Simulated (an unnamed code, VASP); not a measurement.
This is a calculation of Sb for the unnamed code.

The input input.yaml:

```yaml
crystal:
  lattice:
    - [0.0, 2.3712425216, 2.3712425216]
    - [2.3712425216, 0.0, 2.3712425216]
    - [2.3712425216, 2.3712425216, 0.0]
  atoms:
    - { symbol: Sb, position: [0.0, 0.0, 0.0] }
hamiltonian:
  xc: hf
  pseudopotentials: { kind: paw }
kpoints:
  mp_grid: { grid: [5, 5, 5] }
scf:
  occupations: { method: fermi_dirac, width: 0.05 }
output:
  forces: true
  stress: true
  eigenvalues: true
relax:
  f_tol: 0.01
  max_steps: 40
  cell: { stress_tol: 0.05 }
```

Potentials or basis: unnamed-code PAW.

Command:

```sh
$ dft run input.yaml --threads 2 --pin off --max-ram 5632MiB --backend cpu --events-out ev --progress --plain --runs-dir out
```

**Question.** Set up the same calculation for VASP 6.6.1. Potentials there: VASP PAW PBE potentials, release 64 (Sb_d_GW).

**Answer.** As run (the cutoff follows the program's own potentials):

The input POSCAR:

```
Sb
1.0
    0.0000000000      2.3712425216      2.3712425216
    2.3712425216      0.0000000000      2.3712425216
    2.3712425216      2.3712425216      0.0000000000
Sb
1
Direct
    0.0000000000      0.0000000000      0.0000000000
```

INCAR.step1

```
  ALGO = Normal
  EDIFF = 1E-5
  EDIFFG = -0.005
  ENCUT = 500
  GGA = PE
  GGA_COMPAT = F
  IBRION = 2
  ISIF = 3
  ISMEAR = -1
  LASPH = T
  LCHARG = F
  LREAL = F
  LWAVE = T
  NBANDS = 14
  NELM = 120
  NELMIN = 4
  NSW = 100
  PREC = Accurate
  SIGMA = 0.05
```

File INCAR.step2:

```
  AEXX = 1.0
  AGGAC = 0.0
  ALDAC = 0.0
  ALGO = Normal
  EDIFF = 1E-7
  EDIFFG = -0.01
  ENCUT = 500
  GGA = PE
  GGA_COMPAT = F
  IBRION = 2
  ISIF = 3
  ISMEAR = -1
  ISTART = 1
  LASPH = T
  LCHARG = F
  LHFCALC = T
  LREAL = F
  LWAVE = F
  NELM = 120
  NELMIN = 4
  NSW = 60
  PREC = Accurate
  PRECFOCK = Normal
  SIGMA = 0.05
```

The input KPOINTS:

```
k-points
0
Gamma
  5 5 5
```

Potentials or basis: VASP PAW PBE potentials, release 64 (Sb_d_GW).

Run with:

```bash
$ cat potpaw_PBE.64/Sb_d_GW/POTCAR > POTCAR
$ cp INCAR.step1 INCAR
$ mpirun -np 1 vasp_std > vasp.out
$ cp INCAR.step2 INCAR
$ mpirun -np 1 vasp_std > vasp.out
```

Both were run:

|  | VASP | unnamed code | unnamed code less VASP |
| --- | --- | --- | --- |
| gap on the k mesh at the Fermi level, each at its own relaxed structure (eV) | none | none | - |
| relaxed volume (Å³/atom) | 28.62 | 28.83 | +0.210 |
| relaxed length of the cell vector where the two differ most in proportion (Å) | 3.433 | 3.442 | +0.0084 |

VASP's potentials were made for PBE, not for HF. A gap of «none» marks a metal or a gap that the smearing closes.

The k mesh is coarse, so the values compare programs but aren't converged. Neither program's run includes spin-orbit coupling. Noted on the unnamed code's run: the plane-wave basis is chosen anew once the cell has moved, so the energies of steps on either side of that aren't comparable.

Run times:

- unnamed code: 60 s of wall time on 1 NVIDIA H100 GPU, with 2 threads of an AMD EPYC 7R13 (Zen 3).

Each run was timed once on a shared host, so it is rough. The unnamed code's time covers its whole relaxation, of 5 steps. The unnamed code was a development build. These times show the scale of the cost.
